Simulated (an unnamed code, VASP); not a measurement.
Al3Te2 in VASP and in the unnamed code

```
CELL_PARAMETERS angstrom
3.44112 1.98673 7.11545
-3.44112 1.98673 7.11545
0.00000 -3.97346 7.11545
ATOMIC_POSITIONS crystal
Al 0.97504 0.52496 0.75000
Al 0.75000 0.97504 0.52496
Al 0.52496 0.75000 0.97504
Al 0.02496 0.47504 0.25000
Al 0.25000 0.02496 0.47504
Al 0.47504 0.25000 0.02496
Te 0.88556 0.88556 0.88556
Te 0.61444 0.61444 0.61444
Te 0.11444 0.11444 0.11444
Te 0.38556 0.38556 0.38556
```

Alike in both runs: functional PBE; k mesh 3 × 3 × 3; occupations gaussian, width 0.1 eV; no spin polarisation.

The unnamed code relaxed the structure, and its values are those at the end. VASP's run is a single point on that final structure, the one shown.

```csv
,VASP,unnamed code
version,VASP 6.6.1,unnamed code
potentials or method,"VASP PAW PBE potentials, release 64 (Al, Te)","scalar-relativistic, plane waves, PAW"
plane-wave cutoff (eV),500,420
valence electrons in the cell,42,82
```

```tsv
	VASP	unnamed code	unnamed code less VASP
gap on the k mesh at the Fermi level (eV)	none	none	-
pressure (GPa)	0.2	0.1	-0.02
rms of the force components (eV/Å)	0.012	0.013	+0.0011
```

A gap of «none» marks a metal or a gap that the smearing closes. VASP's potentials hold 42 valence electrons a cell and the unnamed code's 82, so a difference there can come from the potentials and not from the codes.

The k mesh is coarse, so the values compare programs but aren't converged. Spin-orbit coupling is off throughout.

Time and hardware:

|  | VASP | unnamed code |
| --- | --- | --- |
| wall time | not given | 87 s |
| run on | 1 core | 1 thread |
| processor | Intel Xeon (Emerald Rapids) | Arm Neoverse V1 |
| launch command | `mpirun -np 1 vasp_std > vasp.out` | `dft run input.yaml --threads 1 --pin off --max-ram 2560MiB --backend cpu --events-out ev --progress --plain --runs-dir out` |

Each time is that of a single run on a shared host, so it is rough. The unnamed code's time covers its whole relaxation, of 13 steps. The unnamed code was a development build.
